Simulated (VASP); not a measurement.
# NaAl2 in VASP: further runs, part 2 of 2

VASP 6.6.1. The steps go on from the part before.

**3. Single point, PBE**

This run uses another cell than the first one, of 16.44 Å³/atom.

INCAR reads:

```
SYSTEM = NaAl2
ALGO     = Normal         ! electronic algorithm
EDIFF    = 1E-6           ! SCF threshold, eV
ENCUT    = 500            ! plane-wave cutoff, eV
GGA      = PE             ! functional
GGA_COMPAT= .FALSE.      
ISIF     = 2              ! what is computed and relaxed
ISMEAR   = 0              ! smearing method
LASPH    = .TRUE.         ! aspherical terms in the spheres
LCHARG   = .TRUE.         ! write CHGCAR
LELF     = .TRUE.         ! ELF
LREAL    = .FALSE.        ! projectors in reciprocal space
LVHAR    = .TRUE.       
LWAVE    = .FALSE.        ! write WAVECAR
NBANDS   = 14             ! bands
NELM     = 120            ! most SCF steps
PREC     = Accurate       ! precision mode
SIGMA    = 0.1            ! smearing width, eV
```

KPOINTS reads:

```
k-points
0
G
  6 6 6
  0 0 0
```

POSCAR reads:

```
NaAl2
1.0
    4.2987171899      0.0000000000      0.0000000000
   -2.1493585949      3.7227982901      0.0000000000
    0.0000000000      0.0000000000      3.0827127347
Na Al
1 2
Direct
    0.0000000000      0.0000000000      0.0000000000
    0.3333333333      0.6666666667      0.4783000000
    0.6666666667      0.3333333333      0.5217000000
```

Potentials or basis: VASP PAW PBE potentials, release 64 (Na_pv, Al).

Run with:

```bash
$ cat potpaw_PBE.64/Na_pv/POTCAR potpaw_PBE.64/Al/POTCAR > POTCAR
$ mpirun -np 1 vasp_std > vasp.out
```

OUTCAR:

```text
SYSTEM = NaAl2
   EDIFF = 1E-6
   ENCUT = 500
   GGA = PE
   ISIF = 2
   ISMEAR = 0
   LASPH = .TRUE.
   LREAL = .FALSE.
   NELM = 120
   PREC = Accurate

 ion  position               nearest neighbor table
   1  0.000  0.000  0.000-   2 2.89   3 2.89   2 2.89   3 2.89   3 2.89   2 2.89   3 2.96   2 2.96
                             2 2.96   3 2.96   3 2.96   2 2.96
   2  0.333  0.667  0.478-   3 2.49   3 2.49   3 2.49   1 2.89   1 2.89   1 2.89   1 2.96   1 2.96
                             1 2.96
   3  0.667  0.333  0.522-   2 2.49   2 2.49   2 2.49   1 2.89   1 2.89   1 2.89   1 2.96   1 2.96
                             1 2.96

  LATTYP: Found a hexagonal cell.
 ALAT       =     4.2987171899
 C/A-ratio  =     0.7171238764

  Lattice vectors:

 A1 = (   4.2987171899,   0.0000000000,   0.0000000000)
 A2 = (  -2.1493585949,   3.7227982901,   0.0000000000)
 A3 = (   0.0000000000,   0.0000000000,   3.0827127347)

Analysis of symmetry for initial positions (statically):
=====================================================================
 Subroutine PRICEL returns:
 Original cell was already a primitive cell.

 Routine SETGRP: Setting up the symmetry group for a
 hexagonal supercell.
[... 188 lines left out ...]
     10      10.4648      0.00000
     11      11.1026      0.00000
     12      14.4059      0.00000
     13      19.1950      0.00000
     14      19.2204      0.00000
[... 377 lines left out ...]
      1     -17.8691      2.00000
      2     -17.8029      2.00000
      3     -17.7984      2.00000
      4      -0.8170      2.00000
      5       3.6158      2.00000
      6       4.4781      2.00000
      7       5.0114      2.00000
      8       8.2628      0.00000
      9       9.7200      0.00000
     10      10.4132      0.00000
     11      11.0525      0.00000
     12      13.5272      0.00000
     13      15.7068      0.00000
     14      15.8837      0.00000

 [... further k-points ...]

------------------------ aborting loop because EDIFF is reached ----------------------------------------

  FORCE on cell =-STRESS in cart. coord.  units (eV):
  Direction    XX          YY          ZZ          XY          YZ          ZX
  --------------------------------------------------------------------------------------
  -------------------------------------------------------------------------------------
  Total        6.9914199      6.9914199      3.4415597      0.0000000      0.0000000      0.0000000
  in kB      227.0568113    227.0568113    111.7697947      0.0000000      0.0000000      0.0000000
  external PRESSURE =     188.6278058 kB  Pullay stress =       0.0000000 kB

 VOLUME and BASIS-vectors are now :
 -----------------------------------------------------------------------------
  energy-cutoff  :      500.00
  volume of cell :       49.33
      direct lattice vectors                 reciprocal lattice vectors
     4.298717190  0.000000000  0.000000000     0.232627539  0.134307572  0.000000000
    -2.149358595  3.722798290  0.000000000     0.000000000  0.268615144  0.000000000
     0.000000000  0.000000000  3.082712735     0.000000000  0.000000000  0.324389616

 POSITION                                       TOTAL-FORCE (eV/Angst)
 -----------------------------------------------------------------------------------
      0.00000      0.00000      0.00000         0.000000     -0.000000      0.000000
     -0.00000      2.48187      1.47446         0.000000      0.000000      0.010414
      2.14936      1.24093      1.60825        -0.000000      0.000000     -0.010414
 -----------------------------------------------------------------------------------
    total drift:                                0.000000     -0.000000     -0.000000

  FREE ENERGIE OF THE ION-ELECTRON SYSTEM (eV)
  ---------------------------------------------------
  free  energy   TOTEN  =        -7.7548693292 eV

  energy  without entropy=       -7.7482053276  energy(sigma->0) =       -7.75153733
```

stdout:

```text
POSCAR found type information on POSCAR NaAl
 POSCAR found :  2 types and       3 ions
 scaLAPACK will be used
 LDA part: xc-table for (Slater+PW92), standard interpolation
 POSCAR, INCAR and KPOINTS ok, starting setup
 FFT: planning ... GRIDC
 FFT: planning ... GRID_SOFT
 FFT: planning ... GRID
 WAVECAR not read
 entering main loop
```

Run time: 13 s. Hardware: 1 thread of Intel Xeon 8481C, shared host; peak memory 0.16 GiB.

What came out:

```
Free energy            : -7.7549 eV
Pressure               : 18.9 GPa
Largest force          : 0.010 eV/Å
Band gap on the k mesh : zero (an odd number of electrons rules out a gap without spin polarisation)
```

Forces in eV/Å, atoms in the order of the input:
```
Na   0.000  0.000  0.000
Al   0.000  0.000  0.010
Al   0.000  0.000 -0.010
```

Stress tensor (GPa, compression positive):
```
22.71  0.00  0.00
 0.00 22.71  0.00
 0.00  0.00 11.18
```

Levels at points of the mesh, in eV from the Fermi level:
| k point | band 4 | band 5 | band 6 | band 7 | band 8 | band 9 |
| --- | --- | --- | --- | --- | --- | --- |
| (0.00, 0.00, 0.00) | -9.44 | -0.83 | -0.83 | 0.94 | 1.75 | 1.75 |
| (0.50, 0.00, 0.00) | -7.36 | -6.26 | -2.11 | -0.21 | 6.33 | 6.85 |
| (0.00, 0.00, 0.50) | -6.46 | -4.48 | 1.40 | 1.40 | 3.40 | 3.40 |
| (0.50, 0.00, 0.50) | -4.60 | -3.44 | -2.64 | -1.34 | -0.15 | 2.82 |

Caveat: the stress differs along the axes, from 11 to 23 GPa.

**4. Single point, PBE**

This run uses another cell than the first one, of 21.16 Å³/atom.

INCAR reads:

```
SYSTEM = NaAl2
PREC     = Accurate       ! precision mode
ENCUT    = 500            ! plane-wave cutoff, eV
EDIFF    = 1E-6           ! SCF threshold, eV
ISMEAR   = 0              ! smearing method
SIGMA    = 0.1            ! smearing width, eV
LREAL    = .FALSE.        ! projectors in reciprocal space
LASPH    = .TRUE.         ! aspherical terms in the spheres
NELM     = 120            ! most SCF steps
ALGO     = Normal         ! electronic algorithm
ISIF     = 2              ! what is computed and relaxed
LWAVE    = .FALSE.        ! write WAVECAR
LCHARG   = .TRUE.         ! write CHGCAR
GGA      = PE             ! functional
LELF     = .TRUE.         ! ELF
LVHAR    = .TRUE.       
NBANDS   = 14             ! bands
GGA_COMPAT= .FALSE.
```

KPOINTS reads:

```
regular mesh
0
G
  6 6 6
  0 0 0
```

POSCAR reads:

```
NaAl2
1.0
    4.6721906177      0.0000000000      0.0000000000
   -2.3360953088      4.0462357663      0.0000000000
    0.0000000000      0.0000000000      3.3582073466
Na Al
1 2
Direct
    0.0000000000      0.0000000000      0.0000000000
    0.3333333333      0.6666666667      0.4999864610
    0.6666666667      0.3333333333      0.5000135390
```

Potentials or basis: VASP PAW PBE potentials, release 64 (Na_pv, Al).

Run with:

```bash
$ cat potpaw_PBE.64/Na_pv/POTCAR potpaw_PBE.64/Al/POTCAR > POTCAR
$ mpirun -np 1 vasp_std > vasp.out
```

OUTCAR:

```text
SYSTEM = NaAl2
   PREC = Accurate
   ENCUT = 500
   EDIFF = 1E-6
   ISMEAR = 0
   LREAL = .FALSE.
   LASPH = .TRUE.
   NELM = 120
   ISIF = 2
   GGA = PE

 ion  position               nearest neighbor table
   1  0.000  0.000  0.000-
   2  0.333  0.667  0.500-   3 2.70   3 2.70   3 2.70
   3  0.667  0.333  0.500-   2 2.70   2 2.70   2 2.70

  LATTYP: Found a hexagonal cell.
 ALAT       =     4.6721906177
 C/A-ratio  =     0.7187650551

[... 601 lines left out ...]

  FORCE on cell =-STRESS in cart. coord.  units (eV):
  Direction    XX          YY          ZZ          XY          YZ          ZX
  --------------------------------------------------------------------------------------
  -------------------------------------------------------------------------------------
  Total        0.0796708      0.0796708      0.1193865      0.0000000      0.0000000      0.0000000
  in kB        2.0106224      2.0106224      3.0129122      0.0000000      0.0000000      0.0000000
  external PRESSURE =       2.3447190 kB  Pullay stress =       0.0000000 kB

 VOLUME and BASIS-vectors are now :
 -----------------------------------------------------------------------------
  energy-cutoff  :      500.00
  volume of cell :       63.49
      direct lattice vectors                 reciprocal lattice vectors
     4.672190618  0.000000000  0.000000000     0.214032363  0.123571643  0.000000000
    -2.336095309  4.046235766  0.000000000     0.000000000  0.247143285  0.000000000
     0.000000000  0.000000000  3.358207347     0.000000000  0.000000000  0.297777920

 POSITION                                       TOTAL-FORCE (eV/Angst)
 -----------------------------------------------------------------------------------
      0.00000      0.00000      0.00000        -0.000000      0.000000      0.000000
     -0.00000      2.69749      1.67906         0.000000      0.000000      0.000076
      2.33610      1.34875      1.67915        -0.000000      0.000000     -0.000076
 -----------------------------------------------------------------------------------
    total drift:                                0.000000     -0.000000     -0.000000

  FREE ENERGIE OF THE ION-ELECTRON SYSTEM (eV)
  ---------------------------------------------------
  free  energy   TOTEN  =        -8.4362637663 eV

  energy  without entropy=       -8.4288604199  energy(sigma->0) =       -8.43256209
```

stdout:

```text
POSCAR found type information on POSCAR NaAl
 POSCAR found :  2 types and       3 ions
 scaLAPACK will be used
 LDA part: xc-table for (Slater+PW92), standard interpolation
 POSCAR, INCAR and KPOINTS ok, starting setup
 FFT: planning ... GRIDC
 FFT: planning ... GRID_SOFT
 FFT: planning ... GRID
 WAVECAR not read
 entering main loop
```

Wall time 11 s (1 thread of Intel Xeon (Emerald Rapids), shared host); peak memory 0.18 GiB.

What came out:

```yaml
Free_energy: -8.4363 eV
Pressure: 0.2 GPa
Band_gap_on_the_k_mesh: zero (an odd number of electrons rules out a gap without spin polarisation)
```

Stress tensor (GPa, compression positive):
```
0.20 0.00 0.00
0.00 0.20 0.00
0.00 0.00 0.30
```

**5. Overview**

```tsv
task	cell	gap on the mesh (eV)	pressure (GPa)
relaxation of cell and atoms	relaxed from a = 4.535, b = 4.535, c = 2.883 Å, angles 90.0, 90.0, 120.0°, 3 atoms, atomic positions A	none	-0.1
single point	a = 4.299, b = 4.299, c = 3.083 Å, angles 90.0, 90.0, 120.0°, 3 atoms, atomic positions B	none	18.9
single point	a = 4.672, b = 4.672, c = 3.358 Å, angles 90.0, 90.0, 120.0°, 3 atoms, atomic positions A	none	0.2
```

Alike in all rows: level PBE; potentials or basis VASP PAW PBE potentials, release 64 (Na_pv, Al); no spin polarisation; k mesh 6 × 6 × 6; cutoff (eV) 500; smearing gaussian 0.1 eV.

Caveats: some runs use coarse meshes; the volume moved by over 15 % at a fixed basis, so the end points are rough (at least some runs); the stress differs along the axes, from 11 to 23 GPa (at least some runs).

Total energies depend on the potentials used, so only differences within one code and one set of settings carry meaning.
